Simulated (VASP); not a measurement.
# Zr8C7 (a cell with a defect) in VASP: single point with PBEsol

Aim: the single point of Zr8C7 (a cell with a defect) with PBEsol.

Program: VASP 6.6.1. These are calculated values, not measurements. Logs are shortened: lines on timing, memory, paths and dates and some standing lists are left out, and cuts for length are marked.

### 1 The cell of the first run

The cell holds a defect, 15 atoms: a = 6.625 Å, b = 6.625 Å, c = 6.625 Å, α = 60.00°, β = 60.00°, γ = 60.00°.

### 2 Single point, PBEsol

Input file INCAR:

```
  PREC = Accurate
  ENCUT = 520
  EDIFF = 1E-6
  ISMEAR = -1
  SIGMA = 0.05
  LREAL = Auto
  LASPH = True
  NELM = 80
  ALGO = Normal
  ISIF = 2
  LWAVE = False
  LCHARG = True
  GGA = PS
  LELF = True
  LVHAR = True
  NBANDS = 75
```

Input file KPOINTS:

```
regular mesh
0
Gamma
  3 3 3
```

Input file POSCAR:

```
Zr8C7
1.0
    0.0000000000      4.6845620000      4.6845620000
    4.6845620000      0.0000000000      4.6845620000
    4.6845620000      4.6845620000      0.0000000000
C Zr
7 8
Direct
   -0.0001203955      0.0007597295      0.0000567823
   -0.0002707831      0.0006699666      0.5000161168
   -0.0002545596      0.5007446801      0.0000483503
   -0.0002036476      0.5008361507      0.4999521834
    0.4998266647      0.0007936708      0.0000172908
    0.4997118194      0.0008192868      0.5000516590
    0.4997695622      0.5008119222      0.5000498446
    0.2442197371      0.2451777776      0.2555851540
    0.2497539791      0.2506616414      0.7500389578
    0.2441006224      0.7563173462      0.2556462056
    0.2442406569      0.7562567215      0.7444137787
    0.7553314483      0.2451067997      0.2556522894
    0.7553249375      0.2450736056      0.7445158160
    0.7497186503      0.7506647366      0.2500463224
    0.7553557835      0.7562198985      0.7445204055
```

Potentials or basis: VASP PAW PBE potentials, release 64 (C, Zr_sv).

Launch:

```
$ cat potpaw_PBE.64/C/POTCAR potpaw_PBE.64/Zr_sv/POTCAR > POTCAR
$ mpirun -np 1 vasp_std > vasp.out
```

OUTCAR:

```text
PREC = Accurate
   ENCUT = 520
   EDIFF = 1E-6
   ISMEAR = -1
   LREAL = Auto
   LASPH = True
   NELM = 80
   ISIF = 2
   GGA = PS

 ion  position               nearest neighbor table
   1  1.000  0.001  0.000-   9 2.34  10 2.34  12 2.34  13 2.34  14 2.34  11 2.34
   2  1.000  0.001  0.500-  10 2.29  12 2.29  15 2.29  13 2.29  11 2.29   8 2.29
   3  1.000  0.501  0.000-  14 2.34  15 2.34   9 2.34  11 2.34   8 2.34  12 2.34
   4  1.000  0.501  0.500-  10 2.34  14 2.34   9 2.34  15 2.34   8 2.34  13 2.34
   5  0.500  0.001  0.000-  13 2.34  14 2.34   9 2.34   8 2.34  15 2.34  10 2.34
   6  0.500  0.001  0.500-   9 2.34  12 2.34   8 2.34  11 2.34  14 2.34  15 2.34
   7  0.500  0.501  0.500-  14 2.34  11 2.34  13 2.34   9 2.34  10 2.34  12 2.34
   8  0.244  0.245  0.256-   2 2.29   5 2.34   6 2.34   3 2.34   4 2.34  11 3.24  10 3.24  12 3.24
                            13 3.24   9 3.31  14 3.31  14 3.31   9 3.31  13 3.39  12 3.39  10 3.39
   9  0.250  0.251  0.750-   1 2.34   6 2.34   4 2.34   5 2.34   3 2.34   7 2.34   8 3.31  11 3.31
                            10 3.31  15 3.31  12 3.31  13 3.31  13 3.31  12 3.31  15 3.31  10 3.31
  10  0.244  0.756  0.256-   2 2.29   4 2.34   1 2.34   7 2.34   5 2.34  12 3.24  11 3.24  15 3.24
                             8 3.24   9 3.31  14 3.31  14 3.31   9 3.31   8 3.39  15 3.39  11 3.39
  11  0.244  0.756  0.744-   2 2.29   7 2.34   3 2.34   6 2.34   1 2.34  10 3.24  15 3.24  13 3.24
                             8 3.24  14 3.31   9 3.31   9 3.31  14 3.31   8 3.39  13 3.39  15 3.39
  12  0.755  0.245  0.256-   2 2.29   6 2.34   1 2.34   3 2.34   7 2.34  10 3.24  13 3.24  15 3.24
                             8 3.24  14 3.31   9 3.31   9 3.31  14 3.31   8 3.39  15 3.39  13 3.39
  13  0.755  0.245  0.745-   2 2.29   5 2.34   7 2.34   1 2.34   4 2.34  15 3.24  12 3.24  11 3.24
                             8 3.24  14 3.31   9 3.31   9 3.31  14 3.31   8 3.39  11 3.39  12 3.39
  14  0.750  0.751  0.250-   7 2.34   3 2.34   5 2.34   4 2.34   6 2.34   1 2.34  11 3.31  15 3.31
                            12 3.31  13 3.31   8 3.31  10 3.31   8 3.31  10 3.31  13 3.31  12 3.31
  15  0.755  0.756  0.745-   2 2.29   3 2.34   4 2.34   5 2.34   6 2.34  10 3.24  13 3.24  11 3.24
                            12 3.24  14 3.31   9 3.31   9 3.31  14 3.31  12 3.39  11 3.39  13 3.39

  LATTYP: Found a face centered cubic cell.
 ALAT       =     9.3691240000

  Lattice vectors:

 A1 = (   0.0000000000,   4.6845620000,   4.6845620000)
 A2 = (   4.6845620000,   0.0000000000,   4.6845620000)
 A3 = (   4.6845620000,   4.6845620000,   0.0000000000)

Analysis of symmetry for initial positions (statically):
=====================================================================
 Subroutine PRICEL returns:
 Original cell was already a primitive cell.

 Routine SETGRP: Setting up the symmetry group for a
 face centered cubic supercell.

 Subroutine GETGRP returns: Found  1 space group operations
 (whereof  1 operations were pure point group operations)
 out of a pool of 48 trial point group operations.

The static configuration has the point symmetry C_1 .

Analysis of symmetry for dynamics (positions and initial velocities):
=====================================================================
 Subroutine PRICEL returns:
 Original cell was already a primitive cell.

 Routine SETGRP: Setting up the symmetry group for a
 face centered cubic supercell.

 Subroutine GETGRP returns: Found  1 space group operations
 (whereof  1 operations were pure point group operations)
 out of a pool of 48 trial point group operations.

The dynamic configuration has the point symmetry C_1 .

 Subroutine INISYM returns: Found  1 space group operations
 (whereof  1 operations are pure point group operations),
 and found     1 'primitive' translations

----------------------------------------------------------------------------------------

                                     Primitive cell

  volume of cell :     205.6066

  direct lattice vectors                    reciprocal lattice vectors
     0.000000000  4.684562000  4.684562000    -0.106733564  0.106733564  0.106733564
     4.684562000  0.000000000  4.684562000     0.106733564 -0.106733564  0.106733564
     4.684562000  4.684562000  0.000000000     0.106733564  0.106733564 -0.106733564

  length of vectors
     6.624971114  6.624971114  6.624971114     0.184867956  0.184867956  0.184867956

  position of ions in fractional coordinates (direct lattice)
[... 57 lines left out ...]

 Found     14 irreducible k-points:

 Following reciprocal coordinates:
            Coordinates               Weight
  0.000000  0.000000  0.000000      1.000000
  0.333333  0.000000  0.000000      2.000000
  0.000000  0.333333  0.000000      2.000000
  0.000000  0.000000  0.333333      2.000000
  0.333333  0.333333  0.333333      2.000000
  0.333333  0.333333  0.000000      2.000000
  0.000000  0.333333  0.333333      2.000000
  0.333333  0.000000  0.333333      2.000000
 -0.333333  0.333333  0.000000      2.000000
  0.000000 -0.333333  0.333333      2.000000
  0.333333  0.000000 -0.333333      2.000000
  0.333333  0.333333 -0.333333      2.000000
 -0.333333  0.333333 -0.333333      2.000000
  0.333333 -0.333333 -0.333333      2.000000
   k-points           NKPTS =     14   k-points in BZ     NKDIM =     14   number of bands    NBANDS=     75
   number of dos      NEDOS =    301   number of ions     NIONS =     15
   total plane-waves  NPLWV = 125000
   dimension x,y,z NGX =    50 NGY =   50 NGZ =   50
   dimension x,y,z NGXF=   100 NGYF=  100 NGZF=  100
   ions per type =               7   8
   NGX,Y,Z   is equivalent  to a cutoff of  12.55, 12.55, 12.55 a.u.
   NGXF,Y,Z  is equivalent  to a cutoff of  25.09, 25.09, 25.09 a.u.
 SYSTEM =  unknown system
   PREC   = accura    normal or accurate (medium, high low for compatibility)
   ISTART =      0    job   : 0-new  1-cont  2-samecut
   ICHARG =      2    charge: 1-file 2-atom 10-const
   ISPIN  =      1    spin polarized calculation?
   LNONCOLLINEAR =      F non collinear calculations
   LSORBIT =      F    spin-orbit coupling
   LASPH  =      T    aspherical Exc in radial PAW
   ENCUT  =  520.0 eV  38.22 Ry    6.18 a.u.  12.32 12.32 12.32*2*pi/ulx,y,z
   NELM   =     80;   NELMIN=  2; NELMDL= -5     # of ELM steps
   EDIFF  = 0.1E-05   stopping-criterion for ELM
   LREAL  =      T    real-space projection
   EDIFFG = 0.1E-04   stopping-criterion for IOM
   NSW    =      0    number of steps for IOM
   IBRION =     -1    ionic relax: 0-MD 1-quasi-New 2-CG
   NFREE  =      0    steps in history (QN), initial steepest desc. (CG)
   ISIF   =      2    stress and relaxation
   ISYM   =      2    0-nonsym 1-usesym 2-fastsym
   POTIM  = 0.5000    time-step for ionic-motion
   TEBEG  =    0.0;   TEEND  =   0.0 temperature during run
   PSTRESS=    0.0 pullay stress
   NELECT =     124.0000    total number of electrons
   NUPDOWN=      -1.0000    fix difference up-down
   EMIN   =  10.00;   EMAX   =-10.00  energy-range for DOS
   EFERMI =   0.00;   METHOD = LEGACY
   ISMEAR =    -1;   SIGMA  =   0.05  broadening in eV -4-tet -1-fermi 0-gaus
   EFERMI_NEDOS =   21; number of points for ismear=-14 and -15
   IALGO  =     38    algorithm
   IMIX   =      4    mixing-type and parameters
     AMIX     =   0.40;   BMIX     =  1.00
     AMIX_MAG =   1.60;   BMIX_MAG =  1.00
  volume/ion in A,a.u.               =      13.71        92.50
  Fermi-wavevector in a.u.,A,eV,Ry     =   1.383151  2.613777 26.029414  1.913108
  Thomas-Fermi vector in A             =   2.507776
   LORBIT       =      0    0 simple, 1 ext, 2 COOP (PROOUT), +10 PAW based schemes
   GGA     = PS    functional components
   LHFCALC =     F    Hartree Fock is set to
   AEXX    =    0.0000 exact exchange contribution
   IVDW    =     0    specifies the selected vdW correction
   LEPSILON=     F    determine dielectric tensor
   LRPA    =     F    only Hartree local field effects (RPA)
 non-spin polarized calculation
  energy-cutoff  :      520.00
  volume of cell :      205.61
 maximum number of plane-waves:      5577
 NGX is ok and might be reduce to    50

 number of electron     123.9999997 magnetization

 Free energy of the ion-electron system (eV)
  ---------------------------------------------------
  ext. energy  EPLUGINS =         0.00000000
  ---------------------------------------------------
  free energy    TOTEN  =      -153.32245653 eV

  energy without entropy =     -153.24011139  energy(sigma->0) =     -153.28128396

 E-fermi :   9.4054     XC(G=0): -12.1205

 val. band max:        9.3979730564   @ k =   0.0000   0.0000   0.0000
 cond. band min:       9.4268030775   @ k =  -0.3333   0.3333   0.0000
 fundamental gap:      0.0288300211
 Fermi energy:         9.4053794479

 k-point     1 :       0.0000    0.0000    0.0000
  band No.  band energies     occupation
      1     -38.6823      2.00000
      2     -38.5936      2.00000
      3     -38.5929      2.00000
      4     -38.5927      2.00000
      5     -38.5573      2.00000
      6     -38.5568      2.00000
[... 1067 lines left out ...]
     73      13.1054      0.00000
     74      13.1786      0.00000
 [bands above 74 left out]

------------------------ aborting loop because EDIFF is reached ----------------------------------------

  FORCE on cell =-STRESS in cart. coord.  units (eV):
  Direction    XX          YY          ZZ          XY          YZ          ZX
  --------------------------------------------------------------------------------------
  -------------------------------------------------------------------------------------
  Total       -2.2965568     -2.3130422     -2.3206653     -0.0024125     -0.0028720      0.0142416
  in kB      -17.8957871    -18.0242483    -18.0836508     -0.0187992     -0.0223797      0.1109766
  external PRESSURE =     -18.0012287 kB  Pullay stress =       0.0000000 kB

 VOLUME and BASIS-vectors are now :
 -----------------------------------------------------------------------------
  energy-cutoff  :      520.00
  volume of cell :      205.61
      direct lattice vectors                 reciprocal lattice vectors
     0.000000000  4.684562000  4.684562000    -0.106733564  0.106733564  0.106733564
     4.684562000  0.000000000  4.684562000     0.106733564 -0.106733564  0.106733564
     4.684562000  4.684562000  0.000000000     0.106733564  0.106733564 -0.106733564

 POSITION                                       TOTAL-FORCE (eV/Angst)
 -----------------------------------------------------------------------------------
      0.00383      4.68426      4.68756        -0.007902     -0.007724     -0.011620
      2.34550      7.02565      4.68643        -0.001229      0.007753      0.000218
      2.34600      4.68360      7.02914        -0.007273      0.001814     -0.003297
      4.68825      7.02567      7.02981        -0.006672      0.006224     -0.011862
      0.00380      2.34155      2.34519        -0.006860     -0.000382     -0.008376
      2.34636      4.68345      2.34477        -0.011566      0.003000     -0.005202
      4.68860      4.68372      4.68729        -0.010215      0.002495     -0.006530
      2.34586      2.34137      2.29261         0.005073     -0.002044      0.006514
      4.68784      4.68359      2.34423         0.012194     -0.000793      0.009574
      4.74061      2.34110      4.68652        -0.006026      0.001608      0.006512
      7.02998      4.63141      4.68689         0.009876      0.005009      0.002066
      2.34584      4.73602      4.68661         0.004243     -0.009591      0.005377
      4.63579      7.02610      4.68643         0.009849     -0.002723      0.008990
      4.68789      4.68346      7.02864         0.011737      0.001283      0.011945
      7.03031      7.02626      7.08107         0.004771     -0.005928     -0.004310
 -----------------------------------------------------------------------------------
    total drift:                               -0.060729      0.015487     -0.036816

  FREE ENERGIE OF THE ION-ELECTRON SYSTEM (eV)
  ---------------------------------------------------
  free  energy   TOTEN  =      -153.3224565297 eV

  energy  without entropy=     -153.2401113910  energy(sigma->0) =     -153.28128396
```

Wall time 5.5 min (1 thread of AMD EPYC 9R45 (Zen 5), shared host); peak memory 0.39 GiB.

Results:

| Item | Value |
| --- | --- |
| Free energy | -153.3225 eV |
| Pressure | -1.8 GPa |
| Largest force | 0.017 eV/Å |
| Band gap on the k mesh | zero (bands 62 and 63 overlap by 0.53 eV) |

Forces on the atoms (eV/Å):
```
C   -0.008 -0.008 -0.012
C   -0.001  0.008  0.000
C   -0.007  0.002 -0.003
C   -0.007  0.006 -0.012
C   -0.007  0.000 -0.008
C   -0.012  0.003 -0.005
C   -0.010  0.002 -0.007
Zr   0.005 -0.002  0.007
Zr   0.012 -0.001  0.010
Zr  -0.006  0.002  0.007
Zr   0.010  0.005  0.002
Zr   0.004 -0.010  0.005
Zr   0.010 -0.003  0.009
Zr   0.012  0.001  0.012
Zr   0.005 -0.006 -0.004
```

Caveat: the k points lie up to 0.39 Å⁻¹ apart, too coarse for converged energies and pressures of a metal; the PAW data sets were made with another functional, which shifts forces and pressure a little.

The gap in the log of VASP goes by the Fermi energy; the results here count the filled bands.